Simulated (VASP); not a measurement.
# WS2 (R3m) in VASP: further runs

WS2 is run at these levels: PBEsol; tasks: single point.

All numbers are computed with VASP 6.6.1; they aren't measurements. Logs are shortened: lines on timing, memory, paths and dates and some standing lists are left out, and cuts for length are marked.

## Step 1: The cell of the first run

Symmetry: R3m, No. 160, trigonal system. Conventional cell: a = 3.032 Å, b = 3.032 Å, c = 18.490 Å, α = 90.00°, β = 90.00°, γ = 120.00°. W (site symmetry 3m) has 6 S at 2.34 to 2.36 Å and 6 W at 3.03 Å within 3.1 Å. S (site symmetry 3m) has 3 W at 2.34 Å and 7 S at 3.03 to 3.13 Å within 3.2 Å. Within 3.2 Å of S (site symmetry 3m) lie 3 W at 2.36 Å and 7 S at 3.03 to 3.13 Å.

## Step 2: Single point, PBEsol (strain -0.040 along x and y, +0.000 along z)

Input file INCAR:

```
SYSTEM = WS2
PREC     = Accurate       ! precision mode
ENCUT    = 520            ! plane-wave cutoff, eV
EDIFF    = 1E-7           ! SCF threshold, eV
ISMEAR   = 0              ! smearing method
SIGMA    = 0.05           ! smearing width, eV
LREAL    = .FALSE.        ! projectors in reciprocal space
LASPH    = .TRUE.         ! aspherical terms in the spheres
NELM     = 80             ! most SCF steps
ALGO     = Normal         ! electronic algorithm
ISIF     = 2              ! what is computed and relaxed
LWAVE    = .FALSE.        ! write WAVECAR
LCHARG   = .FALSE.        ! write CHGCAR
GGA      = PS             ! functional
NBANDS   = 20             ! bands
```

Input file KPOINTS:

```
regular mesh
0
G
  12 12 12
  0 0 0
```

Input file POSCAR:

```
WS2
1.0
    1.5158403689      0.8751708450      6.1633300000
   -1.5158403689      0.8751708450      6.1633300000
    0.0000000000     -1.7503416901      6.1633300000
W S
1 2
Direct
    0.0000000000      0.0000000000      0.0000000000
    0.7503000000      0.7503000000      0.7503000000
    0.5810000000      0.5810000000      0.5810000000
```

Potentials or basis: VASP PAW PBE potentials, release 64 (W_sv, S).

The run is started by

```
$ cat potpaw_PBE.64/W_sv/POTCAR potpaw_PBE.64/S/POTCAR > POTCAR
$ mpirun -np 1 vasp_std > vasp.out
```

OUTCAR:

```text
SYSTEM = WS2
   PREC = Accurate
   ENCUT = 520
   EDIFF = 1E-7
   ISMEAR = 0
   LREAL = .FALSE.
   LASPH = .TRUE.
   NELM = 80
   ISIF = 2
   GGA = PS

 ion  position               nearest neighbor table
   1  0.000  0.000  0.000-   2 2.34   2 2.34   2 2.34   3 2.36   3 2.36   3 2.36
   2  0.750  0.750  0.750-   1 2.34   1 2.34   1 2.34
   3  0.581  0.581  0.581-   1 2.36   1 2.36   1 2.36

  LATTYP: Found a trigonal (rhomboedric) cell.
 ALAT       =     6.4070533571
 COS(alpha) =     0.8880509915

  Lattice vectors:

 A1 = (   1.5158403689,   0.8751708450,   6.1633300000)
 A2 = (  -1.5158403689,   0.8751708450,   6.1633300000)
 A3 = (   0.0000000000,  -1.7503416901,   6.1633300000)

Analysis of symmetry for initial positions (statically):
=====================================================================
 Subroutine PRICEL returns:
 Original cell was already a primitive cell.

 Routine SETGRP: Setting up the symmetry group for a
 trigonal (rhombohedral) supercell.

 Subroutine GETGRP returns: Found  6 space group operations
 (whereof  6 operations were pure point group operations)
 out of a pool of 12 trial point group operations.

The static configuration has the point symmetry C_3v.

Analysis of symmetry for dynamics (positions and initial velocities):
=====================================================================
 Subroutine PRICEL returns:
 Original cell was already a primitive cell.

 Routine SETGRP: Setting up the symmetry group for a
 trigonal (rhombohedral) supercell.

 Subroutine GETGRP returns: Found  6 space group operations
 (whereof  6 operations were pure point group operations)
 out of a pool of 12 trial point group operations.

The dynamic configuration has the point symmetry C_3v.

 Subroutine INISYM returns: Found  6 space group operations
 (whereof  6 operations are pure point group operations),
 and found     1 'primitive' translations

----------------------------------------------------------------------------------------

                                     Primitive cell

  volume of cell :      49.0584

  direct lattice vectors                    reciprocal lattice vectors
     1.515840369  0.875170845  6.163330000     0.329850036  0.190439007  0.054083318
    -1.515840369  0.875170845  6.163330000    -0.329850036  0.190439007  0.054083318
     0.000000000 -1.750341690  6.163330000     0.000000000 -0.380878014  0.054083318

  length of vectors
     6.407053357  6.407053357  6.407053357     0.384698670  0.384698670  0.384698670

  position of ions in fractional coordinates (direct lattice)
     0.000000000  0.000000000  0.000000000
     0.750300000  0.750300000  0.750300000
     0.581000000  0.581000000  0.581000000

  ion indices of the primitive-cell ions
   primitive index   ion index
                 1           1
                 2           2
                 3           3

----------------------------------------------------------------------------------------

 KPOINTS: regular mesh

Automatic generation of k-mesh.
 Grid dimensions read from file:
 generate k-points for:   12   12   12

 Generating k-lattice:

  Cartesian coordinates                     Fractional coordinates (reciprocal lattice)
     0.027487503  0.015869917  0.004506943     0.083333333  0.000000000  0.000000000
    -0.027487503  0.015869917  0.004506943     0.000000000  0.083333333  0.000000000
     0.000000000 -0.031739834  0.004506943     0.000000000  0.000000000  0.083333333

  Length of vectors
     0.032058223  0.032058223  0.032058223

  Shift w.r.t. Gamma in fractional coordinates (k-lattice)
     0.000000000  0.000000000  0.000000000

 Subroutine IBZKPT returns following result:
 ===========================================

 Found    189 irreducible k-points:

 Following reciprocal coordinates:
            Coordinates               Weight
  0.000000  0.000000  0.000000      1.000000
  0.083333 -0.000000 -0.000000      6.000000
  0.166667 -0.000000 -0.000000      6.000000
  0.250000 -0.000000 -0.000000      6.000000
  0.333333  0.000000 -0.000000      6.000000
  0.416667 -0.000000 -0.000000      6.000000
[... 16 lines left out ...]
  0.500000  0.166667 -0.000000     12.000000
 -0.416667  0.166667  0.000000     12.000000
 [... further k-points ...]
   k-points           NKPTS =    189   k-points in BZ     NKDIM =    189   number of bands    NBANDS=     20
   number of dos      NEDOS =    301   number of ions     NIONS =      3
   total plane-waves  NPLWV = 110592
   dimension x,y,z NGX =    48 NGY =   48 NGZ =   48
   dimension x,y,z NGXF=    96 NGYF=   96 NGZF=   96
   ions per type =               1   2
   NGX,Y,Z   is equivalent  to a cutoff of  12.45, 12.45, 12.45 a.u.
   NGXF,Y,Z  is equivalent  to a cutoff of  24.91, 24.91, 24.91 a.u.
 SYSTEM =  WS2
   PREC   = accura    normal or accurate (medium, high low for compatibility)
   ISTART =      0    job   : 0-new  1-cont  2-samecut
   ICHARG =      2    charge: 1-file 2-atom 10-const
   ISPIN  =      1    spin polarized calculation?
   LNONCOLLINEAR =      F non collinear calculations
   LSORBIT =      F    spin-orbit coupling
   LASPH  =      T    aspherical Exc in radial PAW
   ENCUT  =  520.0 eV  38.22 Ry    6.18 a.u.  11.91 11.91 11.91*2*pi/ulx,y,z
   NELM   =     80;   NELMIN=  2; NELMDL= -5     # of ELM steps
   EDIFF  = 0.1E-06   stopping-criterion for ELM
   LREAL  =      F    real-space projection
   EDIFFG = 0.1E-05   stopping-criterion for IOM
   NSW    =      0    number of steps for IOM
   IBRION =     -1    ionic relax: 0-MD 1-quasi-New 2-CG
   NFREE  =      0    steps in history (QN), initial steepest desc. (CG)
   ISIF   =      2    stress and relaxation
   ISYM   =      2    0-nonsym 1-usesym 2-fastsym
   POTIM  = 0.5000    time-step for ionic-motion
   TEBEG  =    0.0;   TEEND  =   0.0 temperature during run
   PSTRESS=    0.0 pullay stress
   NELECT =      26.0000    total number of electrons
   NUPDOWN=      -1.0000    fix difference up-down
   EMIN   =  10.00;   EMAX   =-10.00  energy-range for DOS
   EFERMI =   0.00;   METHOD = LEGACY
   ISMEAR =     0;   SIGMA  =   0.05  broadening in eV -4-tet -1-fermi 0-gaus
   EFERMI_NEDOS =   21; number of points for ismear=-14 and -15
   IALGO  =     38    algorithm
   IMIX   =      4    mixing-type and parameters
     AMIX     =   0.40;   BMIX     =  1.00
     AMIX_MAG =   1.60;   BMIX_MAG =  1.00
  volume/ion in A,a.u.               =      16.35       110.35
  Fermi-wavevector in a.u.,A,eV,Ry     =   1.324834  2.503574 23.880760  1.755186
  Thomas-Fermi vector in A             =   2.454340
   LORBIT       =      0    0 simple, 1 ext, 2 COOP (PROOUT), +10 PAW based schemes
   GGA     = PS    functional components
   LHFCALC =     F    Hartree Fock is set to
   AEXX    =    0.0000 exact exchange contribution
   IVDW    =     0    specifies the selected vdW correction
   LEPSILON=     F    determine dielectric tensor
   LRPA    =     F    only Hartree local field effects (RPA)
 non-spin polarized calculation
 Gauss-broadening in eV      SIGMA  =   0.05
  energy-cutoff  :      520.00
  volume of cell :       49.06
 maximum number of plane-waves:      1340
   NGX = 23   NGY = 23   NGZ = 23

 number of electron      26.0000001 magnetization

 Free energy of the ion-electron system (eV)
  ---------------------------------------------------
  ext. energy  EPLUGINS =         0.00000000
  ---------------------------------------------------
  free energy    TOTEN  =       -25.06282426 eV

  energy without entropy =      -25.06282426  energy(sigma->0) =      -25.06282426

 E-fermi :   8.5387     XC(G=0): -11.5127

 val. band max:        8.1970941725   @ k =   0.5000   0.5000   0.5000
 cond. band min:       9.2666761961   @ k =  -0.1667   0.1667   0.0000
 fundamental gap:      1.0695820237
 Fermi energy:         8.5387231478

 k-point     1 :       0.0000    0.0000    0.0000
  band No.  band energies     occupation
      1     -65.9683      2.00000
      2     -30.3793      2.00000
      3     -30.0300      2.00000
      4     -30.0300      2.00000
      5      -7.8354      2.00000
      6      -5.6718      2.00000
[... 12 lines left out ...]
     19      16.7599      0.00000
     20      16.9019      0.00000

 k-point     2 :       0.0833   -0.0000   -0.0000
  band No.  band energies     occupation
      1     -65.9660      2.00000
      2     -30.3720      2.00000
      3     -30.0694      2.00000
      4     -30.0390      2.00000
      5      -7.6934      2.00000
      6      -5.6293      2.00000
[... 12 lines left out ...]
     19      16.9187      0.00000
     20      17.3026      0.00000

 k-point     3 :       0.1667   -0.0000   -0.0000
  band No.  band energies     occupation
      1     -65.9597      2.00000
      2     -30.3519      2.00000
      3     -30.1757      2.00000
      4     -30.0633      2.00000
      5      -7.2872      2.00000
      6      -5.5073      2.00000
[... 12 lines left out ...]
     19      17.0353      0.00000
     20      17.7583      0.00000

 k-point     4 :       0.2500   -0.0000   -0.0000
  band No.  band energies     occupation
      1     -65.9511      2.00000
      2     -30.3248      2.00000
      3     -30.3176      2.00000
      4     -30.0962      2.00000
      5      -6.6756      2.00000
      6      -5.3244      2.00000
[... 12 lines left out ...]
     19      16.7705      0.00000
     20      17.7845      0.00000

 k-point     5 :       0.3333    0.0000   -0.0000
  band No.  band energies     occupation
      1     -65.9426      2.00000
      2     -30.4572      2.00000
      3     -30.2967      2.00000
      4     -30.1290      2.00000
      5      -5.9641      2.00000
      6      -5.1178      2.00000
[... 12 lines left out ...]
     19      15.9714      0.00000
     20      16.5690      0.00000

 k-point     6 :       0.4167   -0.0000   -0.0000
  band No.  band energies     occupation
      1     -65.9363      2.00000
      2     -30.5572      2.00000
      3     -30.2764      2.00000
      4     -30.1528      2.00000
      5      -5.3364      2.00000
      6      -4.9455      2.00000
[... 12 lines left out ...]
     19      15.1608      0.00000
     20      16.0298      0.00000

 k-point     7 :       0.5000   -0.0000   -0.0000
  band No.  band energies     occupation
      1     -65.9340      2.00000
      2     -30.5934      2.00000
      3     -30.2689      2.00000
      4     -30.1615      2.00000
      5      -5.0729      2.00000
      6      -4.8734      2.00000
[... 12 lines left out ...]
     19      14.9541      0.00000
     20      15.9698      0.00000
[... 277 lines left out ...]
 k-point    20 :       0.2500    0.1667   -0.0000
  band No.  band energies     occupation
      1     -65.9543      2.00000
      2     -30.3345      2.00000
      3     -30.2593      2.00000
      4     -30.0914      2.00000
      5      -6.8842      2.00000
      6      -5.4363      2.00000
[... 12 lines left out ...]
     19      17.0284      0.00000
     20      17.5963      0.00000

 k-point    21 :       0.3333    0.1667   -0.0000
  band No.  band energies     occupation
      1     -65.9469      2.00000
      2     -30.3614      2.00000
      3     -30.3106      2.00000
      4     -30.1404      2.00000
      5      -6.3086      2.00000
      6      -5.2627      2.00000
[... 12 lines left out ...]
     19      16.8597      0.00000
     20      17.5854      0.00000

 k-point    22 :       0.4167    0.1667   -0.0000
  band No.  band energies     occupation
      1     -65.9394      2.00000
      2     -30.4565      2.00000
      3     -30.2866      2.00000
      4     -30.1945      2.00000
      5      -5.6501      2.00000
      6      -5.0507      2.00000
[... 12 lines left out ...]
     19      16.5337      0.00000
     20      17.1858      0.00000

 k-point    23 :       0.5000    0.1667   -0.0000
  band No.  band energies     occupation
      1     -65.9340      2.00000
      2     -30.5235      2.00000
      3     -30.2690      2.00000
      4     -30.2358      2.00000
      5      -5.0953      2.00000
      6      -4.8534      2.00000
[... 12 lines left out ...]
     19      16.5406      0.00000
     20      17.1684      0.00000

 k-point    24 :      -0.4167    0.1667    0.0000
  band No.  band energies     occupation
      1     -65.9320      2.00000
      2     -30.5476      2.00000
      3     -30.2626      2.00000
      4     -30.2511      2.00000
      5      -4.8842      2.00000
      6      -4.7554      2.00000
[... 12 lines left out ...]
     19      17.0386      0.00000
     20      17.1122      0.00000

 [... further k-points ...]

------------------------ aborting loop because EDIFF is reached ----------------------------------------

  FORCE on cell =-STRESS in cart. coord.  units (eV):
  Direction    XX          YY          ZZ          XY          YZ          ZX
  --------------------------------------------------------------------------------------
  -------------------------------------------------------------------------------------
  Total        5.3194029      5.3194029      3.5109746      0.0000000     -0.0000000      0.0000000
  in kB      173.7242662    173.7242662    114.6635243      0.0000000     -0.0000000      0.0000000
  external PRESSURE =     154.0373522 kB  Pullay stress =       0.0000000 kB

 VOLUME and BASIS-vectors are now :
 -----------------------------------------------------------------------------
  energy-cutoff  :      520.00
  volume of cell :       49.06
      direct lattice vectors                 reciprocal lattice vectors
     1.515840369  0.875170845  6.163330000     0.329850036  0.190439007  0.054083318
    -1.515840369  0.875170845  6.163330000    -0.329850036  0.190439007  0.054083318
     0.000000000 -1.750341690  6.163330000     0.000000000 -0.380878014  0.054083318

 POSITION                                       TOTAL-FORCE (eV/Angst)
 -----------------------------------------------------------------------------------
      0.00000      0.00000      0.00000         0.000000      0.000000     -0.726324
      0.00000     -0.00000     13.87304         0.000000     -0.000000      1.363291
      0.00000     -0.00000     10.74268         0.000000      0.000000     -0.636967
 -----------------------------------------------------------------------------------
    total drift:                                0.000000     -0.000000      0.000075

  FREE ENERGIE OF THE ION-ELECTRON SYSTEM (eV)
  ---------------------------------------------------
  free  energy   TOTEN  =       -25.0628242622 eV

  energy  without entropy=      -25.0628242622  energy(sigma->0) =      -25.06282426
```

Wall time 3.6 min (1 thread of Intel Xeon 6975P-C (Granite Rapids), shared host); peak memory 0.43 GiB.

Results:

```yaml
Free_energy: -25.0628 eV
Pressure: 15.4 GPa
Largest_force: 1.363 eV/Å
Band_gap_on_the_k_mesh: 1.07 eV (least direct gap 2.42 eV)
```

Forces on the atoms (eV/Å):
```
W    0.000  0.000 -0.726
S    0.000  0.000  1.363
S    0.000  0.000 -0.637
```

Stress tensor (GPa, compression positive):
```
17.37  0.00  0.00
 0.00 17.37  0.00
 0.00  0.00 11.47
```

Levels at points of the mesh, in eV from the valence-band top:
```csv
k point,band 9,band 10,band 11,band 12,band 13,band 14,band 15,band 16,band 17,band 18
"(0.00, 0.00, 0.00)",-3.32,-1.89,-1.89,-1.73,-1.48,2.77,2.77,3.12,3.12,5.64
"(0.50, 0.00, 0.00)",-5.50,-4.05,-2.64,-1.69,-1.35,2.98,3.12,4.05,4.47,5.07
"(0.50, 0.50, 0.00)",-5.20,-3.98,-3.30,-1.55,-1.42,3.08,3.16,3.74,5.01,5.53
"(0.50, 0.50, 0.50)",-3.33,-3.33,-1.87,-1.87,0.00,2.88,2.88,2.97,2.97,5.72
```

Caveat: the cell differs from its parent crystal (strain -0.040 along x and y, +0.000 along z); the stress differs along the axes, from 11 to 17 GPa; the PAW data sets were made with another functional, which shifts forces and pressure a little; spin-orbit coupling is left out, which moves the levels of the heavy elements.

## Step 3: Single point, PBEsol (strain +0.000 along x and y, -0.040 along z)

Input file INCAR:

```
SYSTEM = WS2
PREC     = Accurate       ! precision mode
ENCUT    = 520            ! plane-wave cutoff, eV
EDIFF    = 1E-7           ! SCF threshold, eV
ISMEAR   = 0              ! smearing method
SIGMA    = 0.05           ! smearing width, eV
LREAL    = .False.        ! projectors in reciprocal space
LASPH    = .True.         ! aspherical terms in the spheres
NELM     = 100            ! most SCF steps
ALGO     = Normal         ! electronic algorithm
ISIF     = 2              ! what is computed and relaxed
LWAVE    = .False.        ! write WAVECAR
LCHARG   = .False.        ! write CHGCAR
GGA      = PS             ! functional
NBANDS   = 20             ! bands
```

Input file KPOINTS:

```
regular mesh
0
Gamma
  12 12 12
  0 0 0
```

Input file POSCAR:

```
WS2
1.0
    1.5790003843      0.9116362969      5.9167968000
   -1.5790003843      0.9116362969      5.9167968000
    0.0000000000     -1.8232725938      5.9167968000
W S
1 2
Direct
    0.0000000000      0.0000000000      0.0000000000
    0.7503000000      0.7503000000      0.7503000000
    0.5810000000      0.5810000000      0.5810000000
```

Potentials or basis: VASP PAW PBE potentials, release 64 (W_sv, S).

The run is started by

```
$ cat potpaw_PBE.64/W_sv/POTCAR potpaw_PBE.64/S/POTCAR > POTCAR
$ mpirun -np 1 vasp_std > vasp.out
```

It took 3.4 min on 1 thread of Intel Xeon 6975P-C (Granite Rapids), shared host; peak memory 0.42 GiB.

The run converged. Its results:

```yaml
Free_energy: -25.1724 eV
Pressure: 7.4 GPa
Largest_force: 1.599 eV/Å
Band_gap_on_the_k_mesh: 0.60 eV (least direct gap 1.72 eV)
```

Forces on the atoms (eV/Å):
```
W    0.000  0.000 -0.654
S    0.000  0.000  1.599
S    0.000  0.000 -0.945
```

Stress tensor (GPa, compression positive):
```
 4.30  0.00  0.00
 0.00  4.30  0.00
 0.00  0.00 13.72
```

Levels at points of the mesh, in eV from the valence-band top:
| k point | band 9 | band 10 | band 11 | band 12 | band 13 | band 14 | band 15 | band 16 | band 17 | band 18 |
| --- | --- | --- | --- | --- | --- | --- | --- | --- | --- | --- |
| (0.00, 0.00, 0.00) | -4.31 | -2.95 | -2.95 | -1.57 | -1.32 | 1.82 | 1.82 | 2.41 | 2.41 | 4.25 |
| (0.50, 0.00, 0.00) | -5.83 | -4.84 | -2.74 | -2.36 | -2.11 | 1.86 | 2.30 | 3.32 | 3.73 | 4.08 |
| (0.50, 0.50, 0.00) | -5.51 | -4.73 | -3.46 | -2.60 | -1.93 | 1.79 | 2.38 | 2.90 | 4.40 | 4.73 |
| (0.50, 0.50, 0.50) | -4.33 | -4.18 | -2.91 | -2.91 | 0.00 | 1.98 | 1.98 | 2.19 | 2.19 | 4.38 |

Caveat: the cell differs from its parent crystal (strain +0.000 along x and y, -0.040 along z); the stress differs along the axes, from 4 to 14 GPa; the PAW data sets were made with another functional, which shifts forces and pressure a little; spin-orbit coupling is left out, which moves the levels of the heavy elements.
